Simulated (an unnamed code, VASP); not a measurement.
## Two plane-wave programs on CsCl

Contents of POSCAR:

```
CsCl
1.0
    4.1368324570      0.0000000000      0.0000000000
    0.0000000000      4.1368324570      0.0000000000
    0.0000000000      0.0000000000      4.1368324570
Cs Cl
1 1
Direct
    0.0000000000      0.0000000000      0.0000000000
    0.5000000000      0.5000000000      0.5000000000
```

The input INCAR.step1:

```
SYSTEM = CsCl
PREC = Accurate ; ENCUT = 550
ISMEAR = 1 ; SIGMA = 0.05
LREAL = .False. ; LASPH = .True.
NELM = 120 ; NBANDS = 15
GGA = PE ; ALGO = Normal
EDIFF = 1E-5 ; LWAVE = .True.
LCHARG = .False. ; GGA_COMPAT = .False.
```

Contents of INCAR.step2:

```
SYSTEM = CsCl
PREC = Accurate ; ENCUT = 550
EDIFF = 1E-6 ; ISMEAR = 1
SIGMA = 0.05 ; LREAL = .False.
LASPH = .True. ; NELM = 120
ALGO = Normal ; ISIF = 2
LWAVE = .False. ; LCHARG = .False.
METAGGA = R2SCAN ; LMIXTAU = .True.
NBANDS = 15 ; ISTART = 1
GGA_COMPAT = .False.
```

KPOINTS

```
regular mesh
0
Gamma
  4 4 4
  0 0 0
```

Input for the unnamed code:

```yaml
crystal:
  lattice:
    - [4.136832457, 0.0, 0.0]
    - [0.0, 4.136832457, 0.0]
    - [0.0, 0.0, 4.136832457]
  atoms:
    - { symbol: Cs, position: [0.0, 0.0, 0.0] }
    - { symbol: Cl, position: [0.5, 0.5, 0.5] }
kpoints:
  mp_grid: { grid: [4, 4, 4] }
hamiltonian:
  xc: r2scan
scf:
  occupations: { method: methfessel_paxton, width: 0.05 }
  n_extra_bands: 4
output:
  forces: true
  stress: true
  eigenvalues: true
```

Alike in both runs: task single point; functional r2SCAN; k mesh 4 × 4 × 4; occupations methfessel-paxton of order 1, width 0.05 eV; no spin polarisation.

|  | VASP | unnamed code |
| --- | --- | --- |
| version | VASP 6.6.1 | unnamed code |
| potentials or method | VASP PAW PBE potentials, release 64 (Cs_sv, Cl) | plane waves |
| plane-wave cutoff (eV) | 550 | 500 |
| valence electrons in the cell | 16 | 16 |

|  | VASP | unnamed code | unnamed code less VASP |
| --- | --- | --- | --- |
| gap on the k mesh at the Fermi level (eV) | 5.91 | 5.91 | +0.004 |
| pressure (GPa) | 0.1 | 0.1 | -0.04 |

VASP's potentials were made for PBE, not for r2SCAN.

Spin-orbit coupling is off throughout.

Cost of the runs:

|  | unnamed code | VASP |
| --- | --- | --- |
| wall time | 0.78 s | not given |
| run on | 4 threads | 1 core |
| processor | Arm Neoverse V2 | AMD EPYC 7R13 (Zen 3) |
| launch command | `dft run input.yaml --threads 4 --pin off --max-ram 5529MiB --backend cpu --events-out ev --progress --plain --runs-dir out` | `mpirun -np 1 vasp_std > vasp.out` |

Each run was timed once on a shared host, so it is rough. A run may also have computed things that aren't shown. The unnamed code was a development build. These times show the scale of the cost.
